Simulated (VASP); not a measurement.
Runs of VASP 6.6.1 on Li. The structure is that of space group Im-3m (No. 229), or close to it. The cells are those of the table. 

```tsv
task	level	cell	k mesh	cutoff (eV)	smearing	grid for exact exchange (PRECFOCK)	share of exact exchange	screening parameter	gap on the mesh (eV)	pressure (GPa)	relaxed volume (Å³/atom)
single point	BLYP+D3(BJ)	a = 3.039 Å, angles 109.5°, 1 atom	11 × 11 × 11	520	methfessel-paxton 0.025 eV	-	-	-	none	-	-
single point	r2SCAN	a = 3.039 Å, angles 109.5°, 1 atom	11 × 11 × 11	520	gaussian 0.01 eV	-	-	-	none	-	-
relaxation of cell and atoms	PBEsol-based screened hybrid with 25 % exact exchange	relaxed from a = 3.039 Å, angles 109.5°, 1 atom	6 × 6 × 6	600	fermi-dirac 0.05 eV	Normal	0.25	0.207 1/Å	none	0.0	20.66
single point	r2SCAN0	a = 3.039 Å, angles 109.5°, 1 atom	8 × 8 × 8	520	fermi-dirac 0.01 eV	Normal	0.25	-	none	-	-
single point	r2SCAN+D3(BJ)	a = 3.039 Å, angles 109.5°, 1 atom	11 × 11 × 11	520	fermi-dirac 0.025 eV	-	-	-	none	-	-
single point	PBEsol-based global hybrid with 25 % exact exchange	a = 3.039 Å, angles 109.5°, 1 atom	6 × 6 × 6	520	fermi-dirac 0.05 eV	Normal	0.25	-	none	-	-
single point	B3LYP	a = 2.985 Å, angles 109.5°, 1 atom	6 × 6 × 6	520	fermi-dirac 0.05 eV	Normal	0.2	-	none	-	-
single point	PBEsol-based screened hybrid with 25 % exact exchange	a = 3.008 Å, angles 109.5°, 1 atom	6 × 6 × 6	520	fermi-dirac 0.05 eV	Normal	0.25	0.207 1/Å	none	-	-
relaxation of cell and atoms	B3LYP	relaxed from a = 3.039 Å, angles 109.5°, 1 atom	6 × 6 × 6	600	fermi-dirac 0.05 eV	Normal	0.2	-	none	0.0	(a)
```

Alike in all rows: potentials or basis VASP PAW PBE potentials, release 64 (Li_sv); no spin polarisation.

Question: Estimate the missing entries.

Answer: (a) 20.21.

Caveats: some runs use coarse meshes; the cutoff is under 1.25 times the usual one of these potentials, so pressure, stress and relaxed cells hold a basis-set (Pulay) error; the PAW data sets were made with another functional, which shifts forces and pressure a little; three body term missing (at least some runs).

A gap of «none» marks levels without a gap at the run's occupations.

Run times: 9 timed runs behind this needed 8.8 s to 21 min of wall time each (median 61 s), on one MPI rank of Intel Xeon Platinum 8259CL (Skylake/Cascade Lake) or Intel Xeon Platinum 8375C (Ice Lake). Of these: BLYP+D3(BJ) single point, 8.8 s; r2SCAN single point, 44 s; B3LYP single point, 46 s; r2SCAN+D3(BJ) single point, 52 s; B3LYP cell relaxation, 3.5 min; r2SCAN0 single point, 21 min. Launch command: `mpirun -np 1 vasp_std > vasp.out`. Each time covers all that its run computed. The hosts were shared with other jobs.
